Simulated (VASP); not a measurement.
# TePb4Se3 (I4/mmm) in VASP: further runs

The runs below take TePb4Se3 through single point, with PBE, r2SCAN.

Program: VASP 6.6.1. These are calculated values, not measurements. Logs are shortened: lines on timing, memory, paths and dates and some standing lists are left out, and cuts for length are marked.

## Step 1: The cell of the first run

Symmetry: I4/mmm, No. 139, tetragonal system. The conventional cell has a = 6.321 Å, b = 6.321 Å, c = 12.607 Å, α = 90.00°, β = 90.00°, γ = 90.00°. Te (site symmetry 4/mmm) has 6 Pb at 3.16 to 3.26 Å within 4.2 Å. Within 4.1 Å of Pb (site symmetry mmm) lie 4 Se at 3.15 to 3.16 Å and 2 Te at 3.16 Å. Pb (site symmetry 4mm) has 5 Se at 3.05 to 3.16 Å and 1 Te at 3.26 Å within 4.0 Å. Se (site symmetry -4m2) has 6 Pb at 3.15 to 3.16 Å within 4.1 Å. Se (site symmetry 4/mmm) has 6 Pb at 3.05 to 3.16 Å within 4.0 Å.

## Step 2: Single point, PBE

Contents of INCAR:

```
SYSTEM = TePb4Se3
PREC     = Accurate       ! precision mode
ENCUT    = 520            ! plane-wave cutoff, eV
EDIFF    = 1E-6           ! SCF threshold, eV
ISMEAR   = 0              ! smearing method
SIGMA    = 0.01           ! smearing width, eV
LREAL    = .FALSE.        ! projectors in reciprocal space
LASPH    = .TRUE.         ! aspherical terms in the spheres
NELM     = 100            ! most SCF steps
ALGO     = Normal         ! electronic algorithm
ISIF     = 2              ! what is computed and relaxed
LWAVE    = .FALSE.        ! write WAVECAR
LCHARG   = .FALSE.        ! write CHGCAR
GGA      = PE             ! functional
NBANDS   = 50             ! bands
```

Contents of KPOINTS:

```
Automatic mesh
0
G
  8 8 8
  0 0 0
```

Contents of POSCAR:

```
TePb4Se3
1.0
   -3.1607114000      3.1607114000      6.3037187000
    3.1607114000     -3.1607114000      6.3037187000
    3.1607114000      3.1607114000     -6.3037187000
Te Pb Se
1 4 3
Direct
    0.5000000000      0.5000000000      0.0000000000
    0.0000000000      0.5000000000      0.5000000000
    0.7583580000      0.7583580000      0.0000000000
    0.5000000000      0.0000000000      0.5000000000
    0.2416420000      0.2416420000      0.0000000000
    0.7500000000      0.2500000000      0.5000000000
    0.2500000000      0.7500000000      0.5000000000
    0.0000000000      0.0000000000      0.0000000000
```

Potentials or basis: VASP PAW PBE potentials, release 64 (Te, Pb_d, Se).

On the command line:

```sh
cat potpaw_PBE.64/Te/POTCAR potpaw_PBE.64/Pb_d/POTCAR potpaw_PBE.64/Se/POTCAR > POTCAR
mpirun -np 1 vasp_std > vasp.out
```

OUTCAR:

```text
SYSTEM = TePb4Se3
   PREC = Accurate
   ENCUT = 520
   EDIFF = 1E-6
   ISMEAR = 0
   LREAL = .FALSE.
   LASPH = .TRUE.
   NELM = 100
   ISIF = 2
   GGA = PE

 ion  position               nearest neighbor table
   1  0.500  0.500  0.000-   2 3.16   4 3.16   4 3.16   2 3.16   3 3.26   5 3.26
   2  0.000  0.500  0.500-   6 3.15   7 3.15   1 3.16   8 3.16   8 3.16   1 3.16
   3  0.758  0.758  0.000-   8 3.05   7 3.16   6 3.16   6 3.16   7 3.16   1 3.26
   4  0.500  0.000  0.500-   6 3.15   7 3.15   1 3.16   8 3.16   1 3.16   8 3.16
   5  0.242  0.242  0.000-   8 3.05   7 3.16   6 3.16   6 3.16   7 3.16   1 3.26
   6  0.750  0.250  0.500-   2 3.15   4 3.15   3 3.16   5 3.16   3 3.16   5 3.16
   7  0.250  0.750  0.500-   2 3.15   4 3.15   3 3.16   5 3.16   3 3.16   5 3.16
   8  0.000  0.000  0.000-   3 3.05   5 3.05   4 3.16   2 3.16   2 3.16   4 3.16

  LATTYP: Found a body centered tetragonal cell.
 ALAT       =     6.3214228000
 C/A-ratio  =     1.9943986977

  Lattice vectors:

 A1 = (  -3.1607114000,   3.1607114000,   6.3037187000)
 A2 = (   3.1607114000,  -3.1607114000,   6.3037187000)
 A3 = (   3.1607114000,   3.1607114000,  -6.3037187000)

Analysis of symmetry for initial positions (statically):
=====================================================================
 Subroutine PRICEL returns:
 Original cell was already a primitive cell.

 Routine SETGRP: Setting up the symmetry group for a
 body centered tetragonal supercell.

 Subroutine GETGRP returns: Found 16 space group operations
 (whereof 16 operations were pure point group operations)
 out of a pool of 16 trial point group operations.

The static configuration has the point symmetry D_4h.

Analysis of symmetry for dynamics (positions and initial velocities):
=====================================================================
 Subroutine PRICEL returns:
 Original cell was already a primitive cell.

 Routine SETGRP: Setting up the symmetry group for a
 body centered tetragonal supercell.

 Subroutine GETGRP returns: Found 16 space group operations
 (whereof 16 operations were pure point group operations)
 out of a pool of 16 trial point group operations.

The dynamic configuration has the point symmetry D_4h.

 Subroutine INISYM returns: Found 16 space group operations
 (whereof 16 operations are pure point group operations),
 and found     1 'primitive' translations

----------------------------------------------------------------------------------------

                                     Primitive cell

  volume of cell :     251.8990

  direct lattice vectors                    reciprocal lattice vectors
    -3.160711400  3.160711400  6.303718700     0.000000000  0.158192235  0.079318260
     3.160711400 -3.160711400  6.303718700     0.158192235  0.000000000  0.079318260
     3.160711400  3.160711400 -6.303718700     0.158192235  0.158192235  0.000000000

  length of vectors
     7.727681577  7.727681577  7.727681577     0.176963752  0.176963752  0.223717604

  position of ions in fractional coordinates (direct lattice)
     0.500000000  0.500000000  0.000000000
     0.000000000  0.500000000  0.500000000
     0.758358000  0.758358000  0.000000000
     0.500000000  0.000000000  0.500000000
     0.241642000  0.241642000  0.000000000
     0.750000000  0.250000000  0.500000000
     0.250000000  0.750000000  0.500000000
     0.000000000  0.000000000  0.000000000

  ion indices of the primitive-cell ions
   primitive index   ion index
                 1           1
                 2           2
                 3           3
                 4           4
                 5           5
                 6           6
                 7           7
                 8           8

----------------------------------------------------------------------------------------

 KPOINTS: Automatic mesh

Automatic generation of k-mesh.
 Grid dimensions read from file:
 generate k-points for:    8    8    8

 Generating k-lattice:

  Cartesian coordinates                     Fractional coordinates (reciprocal lattice)
     0.000000000  0.019774029  0.009914783     0.125000000  0.000000000  0.000000000
     0.019774029  0.000000000  0.009914783     0.000000000  0.125000000  0.000000000
     0.019774029  0.019774029  0.000000000     0.000000000  0.000000000  0.125000000

  Length of vectors
     0.022120469  0.022120469  0.027964700

  Shift w.r.t. Gamma in fractional coordinates (k-lattice)
     0.000000000  0.000000000  0.000000000

 Subroutine IBZKPT returns following result:
 ===========================================

 Found     59 irreducible k-points:

 Following reciprocal coordinates:
            Coordinates               Weight
  0.000000  0.000000  0.000000      1.000000
  0.125000  0.000000  0.000000      8.000000
  0.250000  0.000000  0.000000      8.000000
  0.375000  0.000000 -0.000000      8.000000
  0.500000  0.000000  0.000000      4.000000
  0.125000  0.125000  0.000000      8.000000
[... 16 lines left out ...]
  0.250000  0.125000  0.125000     16.000000
  0.375000  0.125000  0.125000      8.000000
 [... further k-points ...]
   k-points           NKPTS =     59   k-points in BZ     NKDIM =     59   number of bands    NBANDS=     50
   number of dos      NEDOS =    301   number of ions     NIONS =      8
   total plane-waves  NPLWV = 216000
   dimension x,y,z NGX =    60 NGY =   60 NGZ =   60
   dimension x,y,z NGXF=   120 NGYF=  120 NGZF=  120
   ions per type =               1   4   3
   NGX,Y,Z   is equivalent  to a cutoff of  12.91, 12.91, 12.91 a.u.
   NGXF,Y,Z  is equivalent  to a cutoff of  25.82, 25.82, 25.82 a.u.
 SYSTEM =  TePb4Se3
   PREC   = accura    normal or accurate (medium, high low for compatibility)
   ISTART =      0    job   : 0-new  1-cont  2-samecut
   ICHARG =      2    charge: 1-file 2-atom 10-const
   ISPIN  =      1    spin polarized calculation?
   LNONCOLLINEAR =      F non collinear calculations
   LSORBIT =      F    spin-orbit coupling
   LASPH  =      T    aspherical Exc in radial PAW
   ENCUT  =  520.0 eV  38.22 Ry    6.18 a.u.  14.37 14.37 14.37*2*pi/ulx,y,z
   NELM   =    100;   NELMIN=  2; NELMDL= -5     # of ELM steps
   EDIFF  = 0.1E-05   stopping-criterion for ELM
   LREAL  =      F    real-space projection
   EDIFFG = 0.1E-04   stopping-criterion for IOM
   NSW    =      0    number of steps for IOM
   IBRION =     -1    ionic relax: 0-MD 1-quasi-New 2-CG
   NFREE  =      0    steps in history (QN), initial steepest desc. (CG)
   ISIF   =      2    stress and relaxation
   ISYM   =      2    0-nonsym 1-usesym 2-fastsym
   POTIM  = 0.5000    time-step for ionic-motion
   TEBEG  =    0.0;   TEEND  =   0.0 temperature during run
   PSTRESS=    0.0 pullay stress
   NELECT =      80.0000    total number of electrons
   NUPDOWN=      -1.0000    fix difference up-down
   EMIN   =  10.00;   EMAX   =-10.00  energy-range for DOS
   EFERMI =   0.00;   METHOD = LEGACY
   ISMEAR =     0;   SIGMA  =   0.01  broadening in eV -4-tet -1-fermi 0-gaus
   EFERMI_NEDOS =   21; number of points for ismear=-14 and -15
   IALGO  =     38    algorithm
   IMIX   =      4    mixing-type and parameters
     AMIX     =   0.40;   BMIX     =  1.00
     AMIX_MAG =   1.60;   BMIX_MAG =  1.00
  volume/ion in A,a.u.               =      31.49       212.49
  Fermi-wavevector in a.u.,A,eV,Ry     =   1.116939  2.110708 16.973975  1.247552
  Thomas-Fermi vector in A             =   2.253557
   LORBIT       =      0    0 simple, 1 ext, 2 COOP (PROOUT), +10 PAW based schemes
   GGA     = PE    functional components
   LHFCALC =     F    Hartree Fock is set to
   AEXX    =    0.0000 exact exchange contribution
   IVDW    =     0    specifies the selected vdW correction
   LEPSILON=     F    determine dielectric tensor
   LRPA    =     F    only Hartree local field effects (RPA)
 non-spin polarized calculation
 Gauss-broadening in eV      SIGMA  =   0.01
  energy-cutoff  :      520.00
  volume of cell :      251.90
 maximum number of plane-waves:      6816
 NGX is ok and might be reduce to    60

 number of electron      80.0000000 magnetization

 Free energy of the ion-electron system (eV)
  ---------------------------------------------------
  ext. energy  EPLUGINS =         0.00000000
  ---------------------------------------------------
  free energy    TOTEN  =       -31.95679642 eV

  energy without entropy =      -31.95679642  energy(sigma->0) =      -31.95679642

 E-fermi :   4.7636     XC(G=0):  -9.2348

 val. band max:        4.6656557220   @ k =   0.5000   0.5000   0.0000
 cond. band min:       4.9527434689   @ k =   0.5000   0.5000   0.0000
 fundamental gap:      0.2870877469
 Fermi energy:         4.7636451303

 k-point     1 :       0.0000    0.0000    0.0000
  band No.  band energies     occupation
      1     -12.2085      2.00000
      2     -12.1887      2.00000
      3     -12.1797      2.00000
      4     -12.1444      2.00000
      5     -12.1361      2.00000
      6     -12.1323      2.00000
[... 42 lines left out ...]
     49       9.4700      0.00000
     50       9.4700      0.00000

 k-point     2 :       0.1250    0.0000    0.0000
  band No.  band energies     occupation
      1     -12.2046      2.00000
      2     -12.1867      2.00000
      3     -12.1776      2.00000
      4     -12.1428      2.00000
      5     -12.1364      2.00000
      6     -12.1327      2.00000
[... 42 lines left out ...]
     49       9.1692      0.00000
     50       9.5798      0.00000

 k-point     3 :       0.2500    0.0000    0.0000
  band No.  band energies     occupation
      1     -12.1947      2.00000
      2     -12.1813      2.00000
      3     -12.1718      2.00000
      4     -12.1383      2.00000
      5     -12.1369      2.00000
      6     -12.1359      2.00000
[... 1102 lines left out ...]
     49       8.0149      0.00000
     50       8.1423      0.00000

 k-point    24 :       0.3750    0.1250    0.1250
  band No.  band energies     occupation
      1     -12.1696      2.00000
      2     -12.1631      2.00000
      3     -12.1512      2.00000
      4     -12.1486      2.00000
      5     -12.1416      2.00000
      6     -12.1386      2.00000
[... 42 lines left out ...]
     49       7.9506      0.00000
     50       8.1137      0.00000

 [... further k-points ...]

------------------------ aborting loop because EDIFF is reached ----------------------------------------

  FORCE on cell =-STRESS in cart. coord.  units (eV):
  Direction    XX          YY          ZZ          XY          YZ          ZX
  --------------------------------------------------------------------------------------
  -------------------------------------------------------------------------------------
  Total       -0.0352908     -0.0352908     -0.0279098      0.0000000      0.0000000      0.0000000
  in kB       -0.2244635     -0.2244635     -0.1775172      0.0000000      0.0000000      0.0000000
  external PRESSURE =      -0.2088147 kB  Pullay stress =       0.0000000 kB

 VOLUME and BASIS-vectors are now :
 -----------------------------------------------------------------------------
  energy-cutoff  :      520.00
  volume of cell :      251.90
      direct lattice vectors                 reciprocal lattice vectors
    -3.160711400  3.160711400  6.303718700     0.000000000  0.158192235  0.079318260
     3.160711400 -3.160711400  6.303718700     0.158192235  0.000000000  0.079318260
     3.160711400  3.160711400 -6.303718700     0.158192235  0.158192235  0.000000000

 POSITION                                       TOTAL-FORCE (eV/Angst)
 -----------------------------------------------------------------------------------
      0.00000      0.00000      6.30372         0.000000      0.000000     -0.000000
      3.16071      0.00000      0.00000         0.000000      0.000000     -0.000000
      0.00000      0.00000      9.56095         0.000000      0.000000     -0.001617
      0.00000      3.16071      0.00000         0.000000      0.000000     -0.000000
      0.00000      0.00000      3.04649        -0.000000     -0.000000      0.001617
      0.00000      3.16071      3.15186         0.000000      0.000000      0.000000
      3.16071      0.00000      3.15186         0.000000      0.000000      0.000000
      0.00000      0.00000      0.00000         0.000000      0.000000     -0.000000
 -----------------------------------------------------------------------------------
    total drift:                                0.000000      0.000000     -0.000000

  FREE ENERGIE OF THE ION-ELECTRON SYSTEM (eV)
  ---------------------------------------------------
  free  energy   TOTEN  =       -31.9567964154 eV

  energy  without entropy=      -31.9567964154  energy(sigma->0) =      -31.95679642
```

Wall time 24 min (1 thread of AMD EPYC (Zen 4), shared host); peak memory 0.87 GiB.

What came out:

```yaml
Free_energy: -31.9568 eV
Pressure: 0.0 GPa
Band_gap_on_the_k_mesh: 0.29 eV
```

Levels at points of the mesh, in eV from the valence-band top:
```csv
k point,band 36,band 37,band 38,band 39,band 40,band 41,band 42,band 43,band 44,band 45
"(0.00, 0.00, 0.00)",-1.64,-1.56,-1.56,-0.73,-0.48,1.77,1.86,3.71,4.30,4.30
"(0.50, 0.00, 0.00)",-1.56,-1.23,-1.06,-0.82,-0.54,1.58,1.65,1.94,2.01,2.98
"(0.50, 0.50, 0.00)",-1.15,-0.78,-0.55,-0.12,0.00,0.29,0.50,1.44,1.47,1.49
"(0.50, 0.50, 0.50)",-2.31,-2.23,-2.23,-1.47,-1.41,2.30,2.40,3.68,3.68,4.37
```

Caveat: spin-orbit coupling is left out, which moves the levels of the heavy elements.

## Step 3: Single point, r2SCAN

POSCAR is that of step 2.

Contents of INCAR.step1:

```
  PREC = Accurate
  ENCUT = 520
  ISMEAR = 0
  SIGMA = 0.01
  LREAL = False
  LASPH = True
  NELM = 80
  NBANDS = 50
  GGA = PE
  ALGO = Normal
  EDIFF = 1E-4
  LWAVE = True
  LCHARG = False
  KPAR = 4
```

Contents of INCAR.step2:

```
  PREC = Accurate
  ENCUT = 520
  EDIFF = 1E-6
  ISMEAR = 0
  SIGMA = 0.01
  LREAL = False
  LASPH = True
  NELM = 80
  ALGO = Normal
  ISIF = 2
  LWAVE = False
  LCHARG = False
  METAGGA = R2SCAN
  LMIXTAU = True
  NBANDS = 50
  ISTART = 1
  KPAR = 4
```

Contents of KPOINTS:

```
regular mesh
0
Gamma
  8 8 8
```

Potentials or basis: VASP PAW PBE potentials, release 64 (Te, Pb_d, Se).

On the command line:

```sh
cat potpaw_PBE.64/Te/POTCAR potpaw_PBE.64/Pb_d/POTCAR potpaw_PBE.64/Se/POTCAR > POTCAR
cp INCAR.step1 INCAR
mpirun -np 4 vasp_std > vasp.out
cp INCAR.step2 INCAR
mpirun -np 4 vasp_std > vasp.out
```

Wall time 41 min (4 MPI ranks of Oxide Virtual Turin-like, shared host); peak memory 0.97 GiB.

It converged, with:

- Free energy: -298.3336 eV
- Pressure: -0.9 GPa
- Largest force: 0.013 eV/Å
- Band gap on the k mesh: 0.56 eV

Forces on the atoms (eV/Å):
```
Te   0.000  0.000  0.000
Pb   0.000  0.000  0.000
Pb   0.000  0.000  0.013
Pb   0.000  0.000  0.000
Pb   0.000  0.000 -0.013
Se   0.000  0.000  0.000
Se   0.000  0.000  0.000
Se   0.000  0.000  0.000
```

Levels at points of the mesh, in eV from the valence-band top:
```
           k point  band 37  band 38  band 39  band 40  band 41  band 42  band 43  band 44
(0.00, 0.00, 0.00)    -1.70    -1.70    -0.82    -0.56     2.04     2.11     4.02     4.60
(0.50, 0.00, 0.00)    -1.30    -1.12    -0.90    -0.59     1.84     1.89     2.19     2.24
(0.50, 0.50, 0.00)    -0.82    -0.56    -0.13     0.00     0.56     0.77     1.63     1.68
(0.50, 0.50, 0.50)    -2.36    -2.36    -1.54    -1.46     2.54     2.65     3.98     3.98
```

Caveat: the PAW data sets were made with another functional, which shifts forces and pressure a little; spin-orbit coupling is left out, which moves the levels of the heavy elements. A k mesh can miss the band edges.
